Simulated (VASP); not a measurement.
# Hf5S3 (P4/mmm) in VASP: single point with PBE

Aim: the single point of Hf5S3 with PBE.

Program: VASP 6.6.1. These are calculated values, not measurements. Logs are shortened: lines on timing, memory, paths and dates and some standing lists are left out, and cuts for length are marked.

### Step 1. The cell of the first run

It takes space group P4/mmm (No. 123, tetragonal). Conventional cell: a = 7.058 Å, b = 7.058 Å, c = 4.694 Å, α = 90.00°, β = 90.00°, γ = 90.00°. Hf (site symmetry m2m) has 2 S at 2.53 Å and 3 Hf at 2.90 to 2.96 Å within 3.3 Å. Hf (site symmetry 4/mmm) has 2 S at 2.35 Å and 4 Hf at 2.90 Å within 3.1 Å. Within 3.3 Å of S (site symmetry mmm) lie 4 Hf at 2.53 Å. S (site symmetry 4/mmm) has 2 Hf at 2.35 Å within 3.1 Å.

The cell was generated, and may not be a known phase.

### Step 2. Single point, PBE

Contents of INCAR:

```
PREC = Accurate
ENCUT = 500
EDIFF = 1E-6
ISMEAR = 0
SIGMA = 0.2
LREAL = F
LASPH = T
NELM = 120
ALGO = Normal
ISIF = 2
LWAVE = F
LCHARG = F
GGA = PE
NBANDS = 44
GGA_COMPAT = F
```

Contents of KPOINTS:

```
regular mesh
0
Gamma
  3 3 3
```

Contents of POSCAR:

```
Hf5S3
1.0
    7.0582138646      0.0000000000      0.0000000000
    0.0000000000      7.0582138646      0.0000000000
    0.0000000000      0.0000000000      4.6938477108
Hf S
5 3
Direct
    0.2905935640      0.2905935640      0.0000000000
    0.7094064360      0.7094064360      0.0000000000
    0.7094064360      0.2905935640      0.0000000000
    0.2905935640      0.7094064360      0.0000000000
    0.0000000000      0.0000000000      0.0000000000
    0.0000000000      0.5000000000      0.0000000000
    0.5000000000      0.0000000000      0.0000000000
    0.0000000000      0.0000000000      0.5000000000
```

Potentials or basis: VASP PAW PBE potentials, release 64 (Hf_pv, S).

Run with:

```console
$ cat potpaw_PBE.64/Hf_pv/POTCAR potpaw_PBE.64/S/POTCAR > POTCAR
$ mpirun -np 1 vasp_std > vasp.out
```

OUTCAR:

```text
PREC = Accurate
   ENCUT = 500
   EDIFF = 1E-6
   ISMEAR = 0
   LREAL = F
   LASPH = T
   NELM = 120
   ISIF = 2
   GGA = PE

 ion  position               nearest neighbor table
   1  0.291  0.291  0.000-   6 2.53   7 2.53   5 2.90   4 2.96   3 2.96
   2  0.709  0.709  0.000-   6 2.53   7 2.53   5 2.90   4 2.96   3 2.96
   3  0.709  0.291  0.000-   6 2.53   7 2.53   5 2.90   2 2.96   1 2.96
   4  0.291  0.709  0.000-   6 2.53   7 2.53   5 2.90   2 2.96   1 2.96
   5  0.000  0.000  0.000-   8 2.35   8 2.35   3 2.90   4 2.90   1 2.90   2 2.90
   6  0.000  0.500  0.000-   1 2.53   2 2.53   3 2.53   4 2.53
   7  0.500  0.000  0.000-   1 2.53   2 2.53   3 2.53   4 2.53
   8  0.000  0.000  0.500-   5 2.35   5 2.35

  LATTYP: Found a simple tetragonal cell.
 ALAT       =     7.0582138646
 C/A-ratio  =     0.6650191962

  Lattice vectors:

 A1 = (   7.0582138646,   0.0000000000,   0.0000000000)
 A2 = (   0.0000000000,   7.0582138646,   0.0000000000)
 A3 = (   0.0000000000,   0.0000000000,   4.6938477108)

Analysis of symmetry for initial positions (statically):
=====================================================================
 Subroutine PRICEL returns:
 Original cell was already a primitive cell.

 Routine SETGRP: Setting up the symmetry group for a
 simple tetragonal supercell.

 Subroutine GETGRP returns: Found 16 space group operations
 (whereof 16 operations were pure point group operations)
 out of a pool of 16 trial point group operations.

The static configuration has the point symmetry D_4h.

Analysis of symmetry for dynamics (positions and initial velocities):
=====================================================================
 Subroutine PRICEL returns:
 Original cell was already a primitive cell.

 Routine SETGRP: Setting up the symmetry group for a
 simple tetragonal supercell.

 Subroutine GETGRP returns: Found 16 space group operations
 (whereof 16 operations were pure point group operations)
 out of a pool of 16 trial point group operations.

The dynamic configuration has the point symmetry D_4h.

 Subroutine INISYM returns: Found 16 space group operations
 (whereof 16 operations are pure point group operations),
 and found     1 'primitive' translations

----------------------------------------------------------------------------------------

                                     Primitive cell

  volume of cell :     233.8399

  direct lattice vectors                    reciprocal lattice vectors
     7.058213865  0.000000000  0.000000000     0.141678903  0.000000000  0.000000000
     0.000000000  7.058213865  0.000000000     0.000000000  0.141678903  0.000000000
     0.000000000  0.000000000  4.693847711     0.000000000  0.000000000  0.213044833

  length of vectors
     7.058213865  7.058213865  4.693847711     0.141678903  0.141678903  0.213044833

  position of ions in fractional coordinates (direct lattice)
     0.290593564  0.290593564  0.000000000
     0.709406436  0.709406436  0.000000000
     0.709406436  0.290593564  0.000000000
     0.290593564  0.709406436  0.000000000
     0.000000000  0.000000000  0.000000000
     0.000000000  0.500000000  0.000000000
     0.500000000  0.000000000  0.000000000
     0.000000000  0.000000000  0.500000000

  ion indices of the primitive-cell ions
   primitive index   ion index
                 1           1
                 2           2
                 3           3
                 4           4
                 5           5
                 6           6
                 7           7
                 8           8

----------------------------------------------------------------------------------------

 KPOINTS: regular mesh

Automatic generation of k-mesh.
 Grid dimensions read from file:
 generate k-points for:    3    3    3

 Generating k-lattice:

  Cartesian coordinates                     Fractional coordinates (reciprocal lattice)
     0.047226301  0.000000000  0.000000000     0.333333333  0.000000000  0.000000000
     0.000000000  0.047226301  0.000000000     0.000000000  0.333333333  0.000000000
     0.000000000  0.000000000  0.071014944     0.000000000  0.000000000  0.333333333

  Length of vectors
     0.047226301  0.047226301  0.071014944

  Shift w.r.t. Gamma in fractional coordinates (k-lattice)
     0.000000000  0.000000000  0.000000000

 Subroutine IBZKPT returns following result:
 ===========================================

 Found      6 irreducible k-points:

 Following reciprocal coordinates:
            Coordinates               Weight
  0.000000  0.000000  0.000000      1.000000
  0.333333  0.000000  0.000000      4.000000
  0.333333  0.333333  0.000000      4.000000
  0.000000  0.000000  0.333333      2.000000
  0.333333  0.000000  0.333333      8.000000
  0.333333  0.333333  0.333333      8.000000
   k-points           NKPTS =      6   k-points in BZ     NKDIM =      6   number of bands    NBANDS=     44
   number of dos      NEDOS =    301   number of ions     NIONS =      8
   total plane-waves  NPLWV = 104976
   dimension x,y,z NGX =    54 NGY =   54 NGZ =   36
   dimension x,y,z NGXF=   108 NGYF=  108 NGZF=   72
   ions per type =               5   3
   NGX,Y,Z   is equivalent  to a cutoff of  12.72, 12.72, 12.75 a.u.
   NGXF,Y,Z  is equivalent  to a cutoff of  25.44, 25.44, 25.50 a.u.
 SYSTEM =  unknown system
   PREC   = accura    normal or accurate (medium, high low for compatibility)
   ISTART =      0    job   : 0-new  1-cont  2-samecut
   ICHARG =      2    charge: 1-file 2-atom 10-const
   ISPIN  =      1    spin polarized calculation?
   LNONCOLLINEAR =      F non collinear calculations
   LSORBIT =      F    spin-orbit coupling
   LASPH  =      T    aspherical Exc in radial PAW
   ENCUT  =  500.0 eV  36.75 Ry    6.06 a.u.  12.87 12.87  8.56*2*pi/ulx,y,z
   NELM   =    120;   NELMIN=  2; NELMDL= -5     # of ELM steps
   EDIFF  = 0.1E-05   stopping-criterion for ELM
   LREAL  =      F    real-space projection
   EDIFFG = 0.1E-04   stopping-criterion for IOM
   NSW    =      0    number of steps for IOM
   IBRION =     -1    ionic relax: 0-MD 1-quasi-New 2-CG
   NFREE  =      0    steps in history (QN), initial steepest desc. (CG)
   ISIF   =      2    stress and relaxation
   ISYM   =      2    0-nonsym 1-usesym 2-fastsym
   POTIM  = 0.5000    time-step for ionic-motion
   TEBEG  =    0.0;   TEEND  =   0.0 temperature during run
   PSTRESS=    0.0 pullay stress
   NELECT =      68.0000    total number of electrons
   NUPDOWN=      -1.0000    fix difference up-down
   EMIN   =  10.00;   EMAX   =-10.00  energy-range for DOS
   EFERMI =   0.00;   METHOD = LEGACY
   ISMEAR =     0;   SIGMA  =   0.20  broadening in eV -4-tet -1-fermi 0-gaus
   EFERMI_NEDOS =   21; number of points for ismear=-14 and -15
   IALGO  =     38    algorithm
   IMIX   =      4    mixing-type and parameters
     AMIX     =   0.40;   BMIX     =  1.00
     AMIX_MAG =   1.60;   BMIX_MAG =  1.00
  volume/ion in A,a.u.               =      29.23       197.25
  Fermi-wavevector in a.u.,A,eV,Ry     =   1.084605  2.049606 16.005458  1.176368
  Thomas-Fermi vector in A             =   2.220699
   LORBIT       =      0    0 simple, 1 ext, 2 COOP (PROOUT), +10 PAW based schemes
   GGA     = PE    functional components
   LHFCALC =     F    Hartree Fock is set to
   AEXX    =    0.0000 exact exchange contribution
   IVDW    =     0    specifies the selected vdW correction
   LEPSILON=     F    determine dielectric tensor
   LRPA    =     F    only Hartree local field effects (RPA)
 non-spin polarized calculation
 Gauss-broadening in eV      SIGMA  =   0.20
  energy-cutoff  :      500.00
  volume of cell :      233.84
 maximum number of plane-waves:      5970
 NGX is ok and might be reduce to    54

 number of electron      68.0000008 magnetization

 Free energy of the ion-electron system (eV)
  ---------------------------------------------------
  ext. energy  EPLUGINS =         0.00000000
  ---------------------------------------------------
  free energy    TOTEN  =       -59.42888379 eV

  energy without entropy =      -59.25505438  energy(sigma->0) =      -59.34196909

 E-fermi :   3.0458     XC(G=0):  -8.9939

 val. band max:        3.0363271187   @ k =   0.3333   0.0000   0.0000
 cond. band min:       3.0872329677   @ k =   0.3333   0.0000   0.3333
 fundamental gap:      0.0509058490
 Fermi energy:         3.0458242157

 k-point     1 :       0.0000    0.0000    0.0000
  band No.  band energies     occupation
      1     -28.6351      2.00000
      2     -28.6202      2.00000
      3     -28.5752      2.00000
      4     -28.5752      2.00000
      5     -28.5337      2.00000
      6     -28.5237      2.00000
[... 36 lines left out ...]
     43       5.0565      0.00000
     44       5.3227      0.00000

 k-point     2 :       0.3333    0.0000    0.0000
  band No.  band energies     occupation
      1     -28.6219      2.00000
      2     -28.6178      2.00000
      3     -28.5776      2.00000
      4     -28.5743      2.00000
      5     -28.5346      2.00000
      6     -28.5200      2.00000
[... 36 lines left out ...]
     43       4.9135      0.00000
     44       5.0631      0.00000

 k-point     3 :       0.3333    0.3333    0.0000
  band No.  band energies     occupation
      1     -28.6164      2.00000
      2     -28.6048      2.00000
      3     -28.5761      2.00000
      4     -28.5754      2.00000
      5     -28.5365      2.00000
      6     -28.5023      2.00000
[... 36 lines left out ...]
     43       4.4090      0.00000
     44       4.9346      0.00000

 k-point     4 :       0.0000    0.0000    0.3333
  band No.  band energies     occupation
      1     -28.6348      2.00000
      2     -28.6232      2.00000
      3     -28.5778      2.00000
      4     -28.5778      2.00000
      5     -28.5360      2.00000
      6     -28.5234      2.00000
[... 36 lines left out ...]
     43       5.3623      0.00000
     44       5.3666      0.00000

 k-point     5 :       0.3333    0.0000    0.3333
  band No.  band energies     occupation
      1     -28.6216      2.00000
      2     -28.6207      2.00000
      3     -28.5803      2.00000
      4     -28.5769      2.00000
      5     -28.5369      2.00000
      6     -28.5197      2.00000
[... 36 lines left out ...]
     43       5.0426      0.00000
     44       5.1483      0.00000

 k-point     6 :       0.3333    0.3333    0.3333
  band No.  band energies     occupation
      1     -28.6193      2.00000
      2     -28.6046      2.00000
      3     -28.5788      2.00000
      4     -28.5780      2.00000
      5     -28.5389      2.00000
      6     -28.5020      2.00000
[... 36 lines left out ...]
     43       4.6754      0.00000
     44       4.8687      0.00000

------------------------ aborting loop because EDIFF is reached ----------------------------------------

  FORCE on cell =-STRESS in cart. coord.  units (eV):
  Direction    XX          YY          ZZ          XY          YZ          ZX
  --------------------------------------------------------------------------------------
  -------------------------------------------------------------------------------------
  Total       -0.5765324     -0.5765324     -0.3029828      0.0000000      0.0000000      0.0000000
  in kB       -3.9501690     -3.9501690     -2.0759171      0.0000000      0.0000000      0.0000000
  external PRESSURE =      -3.3254183 kB  Pullay stress =       0.0000000 kB

 VOLUME and BASIS-vectors are now :
 -----------------------------------------------------------------------------
  energy-cutoff  :      500.00
  volume of cell :      233.84
      direct lattice vectors                 reciprocal lattice vectors
     7.058213865  0.000000000  0.000000000     0.141678903  0.000000000  0.000000000
     0.000000000  7.058213865  0.000000000     0.000000000  0.141678903  0.000000000
     0.000000000  0.000000000  4.693847711     0.000000000  0.000000000  0.213044833

 POSITION                                       TOTAL-FORCE (eV/Angst)
 -----------------------------------------------------------------------------------
      2.05107      2.05107      0.00000         0.016713      0.016713      0.000000
      5.00714      5.00714      0.00000        -0.016713     -0.016713      0.000000
      5.00714      2.05107      0.00000        -0.016713      0.016713      0.000000
      2.05107      5.00714      0.00000         0.016713     -0.016713     -0.000000
      0.00000      0.00000      0.00000        -0.000000      0.000000      0.000000
      0.00000      3.52911      0.00000        -0.000000      0.000000      0.000000
      3.52911      0.00000      0.00000        -0.000000      0.000000      0.000000
      0.00000      0.00000      2.34692        -0.000000      0.000000      0.000000
 -----------------------------------------------------------------------------------
    total drift:                                0.000000      0.000000     -0.000000

  FREE ENERGIE OF THE ION-ELECTRON SYSTEM (eV)
  ---------------------------------------------------
  free  energy   TOTEN  =       -59.4288837934 eV

  energy  without entropy=      -59.2550543769  energy(sigma->0) =      -59.34196909
```

Wall time 2.6 min (1 thread of Intel Xeon 8259CL, shared host); peak memory 0.32 GiB.

What came out:

```
Free energy            : -59.4289 eV
Pressure               : -0.3 GPa
Largest force          : 0.024 eV/Å
Band gap on the k mesh : zero (bands 34 and 35 overlap by 0.19 eV)
```

Forces in eV/Å, atoms in the order of the input:
```
Hf   0.017  0.017  0.000
Hf  -0.017 -0.017  0.000
Hf  -0.017  0.017  0.000
Hf   0.017 -0.017  0.000
Hf   0.000  0.000  0.000
S    0.000  0.000  0.000
S    0.000  0.000  0.000
S    0.000  0.000  0.000
```

Caveat: the k points lie up to 0.45 Å⁻¹ apart; spin-orbit coupling is left out, which moves the levels of the heavy elements.

The gap in the log of VASP goes by the Fermi energy; the results here count the filled bands.